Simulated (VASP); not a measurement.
# Ti (Fm-3m) in VASP: settings compared

The runs below take Ti through single point, with PBEsol, PBE, LDA.

All numbers are computed with VASP 6.6.1; they aren't measurements. Logs are shortened: lines on timing, memory, paths and dates and some standing lists are left out, and cuts for length are marked.

## 1. The cell of the first run

It takes space group Fm-3m (No. 225, cubic). The conventional cell has a = 4.113 Å, b = 4.113 Å, c = 4.113 Å, α = 90.00°, β = 90.00°, γ = 90.00°. Ti (site symmetry m-3m) has 12 Ti at 2.91 Å within 3.8 Å.

## 2. Single point, PBEsol

Input file INCAR:

```
PREC = Accurate
ENCUT = 520
EDIFF = 1E-7
ISMEAR = -1
SIGMA = 0.05
LREAL = False
LASPH = True
NELM = 60
ALGO = Normal
ISIF = 2
LWAVE = False
LCHARG = False
GGA = PS
NBANDS = 12
```

Input file KPOINTS:

```
regular mesh
0
Gamma
  14 14 14
```

Input file POSCAR:

```
Ti
1.0
    0.0000000000      2.0564785073      2.0564785073
    2.0564785073      0.0000000000      2.0564785073
    2.0564785073      2.0564785073      0.0000000000
Ti
1
Direct
    0.0000000000      0.0000000000      0.0000000000
```

Potentials or basis: VASP PAW PBE potentials, release 64 (Ti_sv).

The run is started by

```console
> cat potpaw_PBE.64/Ti_sv/POTCAR > POTCAR
> mpirun -np 1 vasp_std > vasp.out
```

OUTCAR:

```text
PREC = Accurate
   ENCUT = 520
   EDIFF = 1E-7
   ISMEAR = -1
   LREAL = False
   LASPH = True
   NELM = 60
   ISIF = 2
   GGA = PS

 ion  position               nearest neighbor table
   1  0.000  0.000  0.000-

  LATTYP: Found a face centered cubic cell.
 ALAT       =     4.1129570146

  Lattice vectors:

 A1 = (   0.0000000000,   2.0564785073,   2.0564785073)
 A2 = (   2.0564785073,   0.0000000000,   2.0564785073)
 A3 = (   2.0564785073,   2.0564785073,   0.0000000000)

Analysis of symmetry for initial positions (statically):
=====================================================================
 Subroutine PRICEL returns:
 Original cell was already a primitive cell.

 Routine SETGRP: Setting up the symmetry group for a
 face centered cubic supercell.

 Subroutine GETGRP returns: Found 48 space group operations
 (whereof 48 operations were pure point group operations)
 out of a pool of 48 trial point group operations.

The static configuration has the point symmetry O_h .

Analysis of symmetry for dynamics (positions and initial velocities):
=====================================================================
 Subroutine PRICEL returns:
 Original cell was already a primitive cell.

 Routine SETGRP: Setting up the symmetry group for a
 face centered cubic supercell.

 Subroutine GETGRP returns: Found 48 space group operations
 (whereof 48 operations were pure point group operations)
 out of a pool of 48 trial point group operations.

The dynamic configuration has the point symmetry O_h .

 Subroutine INISYM returns: Found 48 space group operations
 (whereof 48 operations are pure point group operations),
 and found     1 'primitive' translations

----------------------------------------------------------------------------------------

                                     Primitive cell

  volume of cell :      17.3941

  direct lattice vectors                    reciprocal lattice vectors
     0.000000000  2.056478507  2.056478507    -0.243134075  0.243134075  0.243134075
     2.056478507  0.000000000  2.056478507     0.243134075 -0.243134075  0.243134075
     2.056478507  2.056478507  0.000000000     0.243134075  0.243134075 -0.243134075

  length of vectors
     2.908299796  2.908299796  2.908299796     0.421120571  0.421120571  0.421120571

  position of ions in fractional coordinates (direct lattice)
     0.000000000  0.000000000  0.000000000

  ion indices of the primitive-cell ions
   primitive index   ion index
                 1           1

----------------------------------------------------------------------------------------

 KPOINTS: regular mesh

Automatic generation of k-mesh.
 Grid dimensions read from file:
 generate k-points for:   14   14   14

 Generating k-lattice:

  Cartesian coordinates                     Fractional coordinates (reciprocal lattice)
    -0.017366720  0.017366720  0.017366720     0.071428571  0.000000000  0.000000000
     0.017366720 -0.017366720  0.017366720     0.000000000  0.071428571  0.000000000
     0.017366720  0.017366720 -0.017366720     0.000000000  0.000000000  0.071428571

  Length of vectors
     0.030080041  0.030080041  0.030080041

  Shift w.r.t. Gamma in fractional coordinates (k-lattice)
     0.000000000  0.000000000  0.000000000

 Subroutine IBZKPT returns following result:
 ===========================================

 Found    104 irreducible k-points:

 Following reciprocal coordinates:
            Coordinates               Weight
  0.000000  0.000000  0.000000      1.000000
  0.071429  0.000000  0.000000      8.000000
  0.142857  0.000000  0.000000      8.000000
  0.214286  0.000000  0.000000      8.000000
  0.285714  0.000000  0.000000      8.000000
  0.357143  0.000000  0.000000      8.000000
[... 16 lines left out ...]
  0.214286  0.142857  0.000000     24.000000
  0.285714  0.142857  0.000000     24.000000
 [... further k-points ...]
   k-points           NKPTS =    104   k-points in BZ     NKDIM =    104   number of bands    NBANDS=     12
   number of dos      NEDOS =    301   number of ions     NIONS =      1
   total plane-waves  NPLWV =  13824
   dimension x,y,z NGX =    24 NGY =   24 NGZ =   24
   dimension x,y,z NGXF=    48 NGYF=   48 NGZF=   48
   ions per type =               1
   NGX,Y,Z   is equivalent  to a cutoff of  13.72, 13.72, 13.72 a.u.
   NGXF,Y,Z  is equivalent  to a cutoff of  27.44, 27.44, 27.44 a.u.
 SYSTEM =  unknown system
   PREC   = accura    normal or accurate (medium, high low for compatibility)
   ISTART =      0    job   : 0-new  1-cont  2-samecut
   ICHARG =      2    charge: 1-file 2-atom 10-const
   ISPIN  =      1    spin polarized calculation?
   LNONCOLLINEAR =      F non collinear calculations
   LSORBIT =      F    spin-orbit coupling
   LASPH  =      T    aspherical Exc in radial PAW
   ENCUT  =  520.0 eV  38.22 Ry    6.18 a.u.   5.41  5.41  5.41*2*pi/ulx,y,z
   NELM   =     60;   NELMIN=  2; NELMDL= -5     # of ELM steps
   EDIFF  = 0.1E-06   stopping-criterion for ELM
   LREAL  =      F    real-space projection
   EDIFFG = 0.1E-05   stopping-criterion for IOM
   NSW    =      0    number of steps for IOM
   IBRION =     -1    ionic relax: 0-MD 1-quasi-New 2-CG
   NFREE  =      0    steps in history (QN), initial steepest desc. (CG)
   ISIF   =      2    stress and relaxation
   ISYM   =      2    0-nonsym 1-usesym 2-fastsym
   POTIM  = 0.5000    time-step for ionic-motion
   TEBEG  =    0.0;   TEEND  =   0.0 temperature during run
   PSTRESS=    0.0 pullay stress
   NELECT =      12.0000    total number of electrons
   NUPDOWN=      -1.0000    fix difference up-down
   EMIN   =  10.00;   EMAX   =-10.00  energy-range for DOS
   EFERMI =   0.00;   METHOD = LEGACY
   ISMEAR =    -1;   SIGMA  =   0.05  broadening in eV -4-tet -1-fermi 0-gaus
   EFERMI_NEDOS =   21; number of points for ismear=-14 and -15
   IALGO  =     38    algorithm
   IMIX   =      4    mixing-type and parameters
     AMIX     =   0.40;   BMIX     =  1.00
     AMIX_MAG =   1.60;   BMIX_MAG =  1.00
  volume/ion in A,a.u.               =      17.39       117.38
  Fermi-wavevector in a.u.,A,eV,Ry     =   1.446553  2.733589 28.470410  2.092516
  Thomas-Fermi vector in A             =   2.564609
   LORBIT       =      0    0 simple, 1 ext, 2 COOP (PROOUT), +10 PAW based schemes
   GGA     = PS    functional components
   LHFCALC =     F    Hartree Fock is set to
   AEXX    =    0.0000 exact exchange contribution
   IVDW    =     0    specifies the selected vdW correction
   LEPSILON=     F    determine dielectric tensor
   LRPA    =     F    only Hartree local field effects (RPA)
 non-spin polarized calculation
  energy-cutoff  :      520.00
  volume of cell :       17.39
 maximum number of plane-waves:       489
 NGX is ok and might be reduce to    24
   NGX = 11   NGY = 11   NGZ = 11

 number of electron      12.0000002 magnetization

 Free energy of the ion-electron system (eV)
  ---------------------------------------------------
  ext. energy  EPLUGINS =         0.00000000
  ---------------------------------------------------
  free energy    TOTEN  =        -8.27859612 eV

  energy without entropy =       -8.26315846  energy(sigma->0) =       -8.27087729

 E-fermi :   8.0754     XC(G=0): -11.6294

 val. band max:        8.0741122312   @ k =  -0.2857   0.4286   0.1429
 cond. band min:       8.0762408349   @ k =   0.2857   0.0000   0.0000
 fundamental gap:      0.0021286037
 Fermi energy:         8.0754491865

 k-point     1 :       0.0000    0.0000    0.0000
  band No.  band energies     occupation
      1     -48.4060      2.00000
      2     -24.3612      2.00000
      3     -24.3612      2.00000
      4     -24.3612      2.00000
      5       1.9844      2.00000
      6       8.9517      0.00000
      7       8.9517      0.00000
      8       8.9517      0.00000
      9      10.5710      0.00000
     10      10.5710      0.00000
     11      23.3382      0.00000
     12      27.7623      0.00000

 k-point     2 :       0.0714    0.0000    0.0000
  band No.  band energies     occupation
      1     -48.4000      2.00000
      2     -24.3959      2.00000
      3     -24.3656      2.00000
      4     -24.3656      2.00000
      5       2.1493      2.00000
      6       8.8506      0.00000
      7       9.0109      0.00000
      8       9.0109      0.00000
      9      10.5332      0.00000
     10      10.5332      0.00000
     11      23.4668      0.00000
     12      26.5368      0.00000

 k-point     3 :       0.1429    0.0000    0.0000
  band No.  band energies     occupation
      1     -48.3830      2.00000
      2     -24.4921      2.00000
      3     -24.3778      2.00000
      4     -24.3778      2.00000
      5       2.6253      2.00000
      6       8.5911      0.00007
      7       9.1466      0.00000
      8       9.1466      0.00000
      9      10.4706      0.00000
     10      10.4706      0.00000
     11      23.4671      0.00000
     12      24.7742      0.00000

 k-point     4 :       0.2143    0.0000    0.0000
  band No.  band energies     occupation
      1     -48.3583      2.00000
      2     -24.6293      2.00000
      3     -24.3952      2.00000
      4     -24.3952      2.00000
      5       3.3507      2.00000
      6       8.2840      0.03042
      7       9.2258      0.00000
      8       9.2258      0.00000
      9      10.5319      0.00000
     10      10.5319      0.00000
     11      21.9669      0.00000
     12      24.2646      0.00000

 k-point     5 :       0.2857    0.0000    0.0000
  band No.  band energies     occupation
      1     -48.3308      2.00000
      2     -24.7792      2.00000
      3     -24.4145      2.00000
      4     -24.4145      2.00000
      5       4.1994      2.00000
      6       8.0762      0.99208
      7       9.1489      0.00000
      8       9.1489      0.00000
      9      10.8167      0.00000
     10      10.8167      0.00000
     11      20.0159      0.00000
     12      23.8219      0.00000
[... 228 lines left out ...]
      1     -48.3903      2.00000
      2     -24.4436      2.00000
      3     -24.3854      2.00000
      4     -24.3671      2.00000
      5       2.4180      2.00000
      6       8.6847      0.00001
      7       9.1009      0.00000
      8       9.1110      0.00000
      9      10.3746      0.00000
     10      10.5916      0.00000
     11      23.6164      0.00000
     12      25.4950      0.00000

 k-point    22 :       0.1429    0.1429    0.0000
  band No.  band energies     occupation
      1     -48.3754      2.00000
      2     -24.4885      2.00000
      3     -24.4063      2.00000
      4     -24.4063      2.00000
      5       2.8325      2.00000
      6       8.3565      0.00721
      7       9.3388      0.00000
      8       9.3388      0.00000
      9       9.9891      0.00000
     10      10.7587      0.00000
     11      24.0017      0.00000
     12      25.4088      0.00000

 k-point    23 :       0.2143    0.1429    0.0000
  band No.  band energies     occupation
      1     -48.3569      2.00000
      2     -24.5772      2.00000
      3     -24.4286      2.00000
      4     -24.4233      2.00000
      5       3.3661      2.00000
      6       8.0775      0.97997
      7       9.3919      0.00000
      8       9.5200      0.00000
      9       9.9159      0.00000
     10      10.8625      0.00000
     11      23.5670      0.00000
     12      24.4443      0.00000

 k-point    24 :       0.2857    0.1429    0.0000
  band No.  band energies     occupation
      1     -48.3329      2.00000
      2     -24.6993      2.00000
      3     -24.4505      2.00000
      4     -24.4438      2.00000
      5       4.1054      2.00000
      6       7.8185      1.98835
      7       9.0886      0.00000
      8       9.5876      0.00000
      9      10.3375      0.00000
     10      11.0713      0.00000
     11      21.6203      0.00000
     12      24.1440      0.00000

 [... further k-points ...]

------------------------ aborting loop because EDIFF is reached ----------------------------------------

  FORCE on cell =-STRESS in cart. coord.  units (eV):
  Direction    XX          YY          ZZ          XY          YZ          ZX
  --------------------------------------------------------------------------------------
  -------------------------------------------------------------------------------------
  Total       -0.5014860     -0.5014860     -0.5014860     -0.0000000     -0.0000000     -0.0000000
  in kB      -46.1920107    -46.1920107    -46.1920107     -0.0000000     -0.0000000     -0.0000000
  external PRESSURE =     -46.1920107 kB  Pullay stress =       0.0000000 kB

 VOLUME and BASIS-vectors are now :
 -----------------------------------------------------------------------------
  energy-cutoff  :      520.00
  volume of cell :       17.39
      direct lattice vectors                 reciprocal lattice vectors
     0.000000000  2.056478507  2.056478507    -0.243134075  0.243134075  0.243134075
     2.056478507  0.000000000  2.056478507     0.243134075 -0.243134075  0.243134075
     2.056478507  2.056478507  0.000000000     0.243134075  0.243134075 -0.243134075

 POSITION                                       TOTAL-FORCE (eV/Angst)
 -----------------------------------------------------------------------------------
      0.00000      0.00000      0.00000         0.000000      0.000000     -0.000000
 -----------------------------------------------------------------------------------
    total drift:                                0.000000     -0.000000     -0.000000

  FREE ENERGIE OF THE ION-ELECTRON SYSTEM (eV)
  ---------------------------------------------------
  free  energy   TOTEN  =        -8.2785961217 eV

  energy  without entropy=       -8.2631584557  energy(sigma->0) =       -8.27087729
```

Wall time 35 s (1 thread of Intel Xeon 8259CL, shared host); peak memory 0.15 GiB.

Results:

```
Free energy            : -8.2786 eV
Pressure               : -4.6 GPa
Band gap on the k mesh : zero (band 6 reaches 8.95 eV, above the bottom of band 7 at 7.68 eV)
```

Caveat: the PAW data sets were made with another functional, which shifts forces and pressure a little.

## 3. Single point, PBE

Input file INCAR:

```
PREC = Accurate ; ENCUT = 500
EDIFF = 1E-6 ; ISMEAR = -1
SIGMA = 0.05 ; LREAL = F
LASPH = T ; NELM = 120
ALGO = Normal ; ISIF = 2
LWAVE = F ; LCHARG = F
GGA = PE ; NBANDS = 12
GGA_COMPAT = F
```

Input file KPOINTS:

```
Automatic mesh
0
Gamma
  14 14 14
```

POSCAR is that of step 2.

Potentials or basis: VASP PAW PBE potentials, release 64 (Ti_sv).

The run is started by

```console
> cat potpaw_PBE.64/Ti_sv/POTCAR > POTCAR
> mpirun -np 1 vasp_std > vasp.out
```

Wall time 13 s (1 thread of Intel Xeon 6975P-C, shared host); peak memory 0.15 GiB.

It converged, with:

| Property | Result |
| --- | --- |
| Free energy | -7.7842 eV |
| Pressure | -0.3 GPa |
| Band gap on the k mesh | zero (band 6 reaches 9.08 eV, above the bottom of band 7 at 7.81 eV) |

Levels at points of the mesh, in eV from the Fermi level:
```
           k point  band 3  band 4  band 5  band 6  band 7  band 8  band 9  band 10
(0.00, 0.00, 0.00)  -32.57  -32.57   -6.09    0.87    0.87    0.87    2.50     2.50
(0.50, 0.00, 0.00)  -32.66  -32.66   -2.58    0.63    0.76    0.76    3.56     3.56
(0.50, 0.50, 0.00)  -32.81  -32.81   -2.56   -1.70    2.84    3.56    3.84     3.84
```

## 4. Single point, LDA

Input file INCAR:

```
PREC = Accurate
ENCUT = 500
EDIFF = 1E-6
ISMEAR = -1
SIGMA = 0.05
LREAL = F
LASPH = T
NELM = 120
ALGO = Normal
ISIF = 2
LWAVE = F
LCHARG = T
LELF = T
LVHAR = T
NBANDS = 12
GGA_COMPAT = F
```

KPOINTS is that of step 3.

POSCAR is that of step 3.

Potentials or basis: VASP PAW LDA potentials, release 64 (Ti_sv).

The run is started by

```console
> cat potpaw_LDA.64/Ti_sv/POTCAR > POTCAR
> mpirun -np 1 vasp_std > vasp.out
```

Wall time 13 s (1 thread of Intel Xeon 6975P-C, shared host); peak memory 0.14 GiB.

The run converged. Its results:

```
Free energy            : -8.4649 eV
Pressure               : -8.8 GPa
Band gap on the k mesh : zero (band 6 reaches 8.81 eV, above the bottom of band 7 at 7.56 eV)
```

Levels at points of the mesh, in eV from the Fermi level:
```csv
k point,band 3,band 4,band 5,band 6,band 7,band 8,band 9,band 10
"(0.00, 0.00, 0.00)",-32.25,-32.25,-6.01,0.85,0.85,0.85,2.45,2.45
"(0.50, 0.00, 0.00)",-32.34,-32.34,-2.58,0.72,0.72,0.74,3.54,3.54
"(0.50, 0.50, 0.00)",-32.49,-32.49,-2.57,-1.72,2.91,3.52,3.84,3.84
```

## 5. Single point, PBE

Input file INCAR:

```
PREC = Accurate ; ENCUT = 500
EDIFF = 1E-6 ; ISMEAR = -1
SIGMA = 0.05 ; LREAL = False
LASPH = True ; NELM = 120
ALGO = Normal ; ISIF = 2
LWAVE = False ; LCHARG = True
GGA = PE ; LELF = True
LVHAR = True ; NBANDS = 12
GGA_COMPAT = False
```

Input file KPOINTS:

```
regular mesh
0
Gamma
  14 14 14
```

Input file POSCAR:

```
Ti
1.0
    0.0000000000      2.0564775528      2.0564775528
    2.0564775528      0.0000000000      2.0564775528
    2.0564775528      2.0564775528      0.0000000000
Ti
1
Direct
    0.0000000000      0.0000000000      0.0000000000
```

Potentials or basis: VASP PAW PBE potentials, release 64 (Ti_sv).

The run is started by

```console
> cat potpaw_PBE.64/Ti_sv/POTCAR > POTCAR
> mpirun -np 1 vasp_std > vasp.out
```

Run time: 11 s. Hardware: 1 thread of Intel Xeon 6975P-C, shared host; peak memory 0.15 GiB.

It converged, with:

* Free energy: -7.7842 eV
* Pressure: -0.3 GPa
* Band gap on the k mesh: zero (band 6 reaches 9.08 eV, above the bottom of band 7 at 7.81 eV)

Levels at points of the mesh, in eV from the Fermi level:
| k point | band 4 | band 5 | band 6 | band 7 | band 8 | band 9 |
| --- | --- | --- | --- | --- | --- | --- |
| (0.00, 0.00, 0.00) | -32.57 | -6.09 | 0.87 | 0.87 | 0.87 | 2.50 |
| (0.50, 0.00, 0.00) | -32.66 | -2.58 | 0.63 | 0.76 | 0.76 | 3.56 |
| (0.50, 0.50, 0.00) | -32.81 | -2.56 | -1.70 | 2.84 | 3.56 | 3.84 |

## 6. The runs side by side

| level | potentials or basis | cutoff (eV) | gap on the mesh (eV) | pressure (GPa) |
| --- | --- | --- | --- | --- |
| PBEsol | VASP PAW PBE potentials, release 64 (Ti_sv) | 520 | none | -4.6 |
| PBE | VASP PAW PBE potentials, release 64 (Ti_sv) | 500 | none | -0.3 |
| LDA | VASP PAW LDA potentials, release 64 (Ti_sv) | 500 | none | -8.8 |

Alike in all rows: task single point; no spin polarisation; cell a = 2.908 Å, angles 60.0°, 1 atom; k mesh 14 × 14 × 14; smearing fermi-dirac 0.05 eV.

Caveats: the PAW data sets were made with another functional, which shifts forces and pressure a little (some runs).

Total energies depend on the potentials used, so only differences within one code and one set of settings carry meaning.
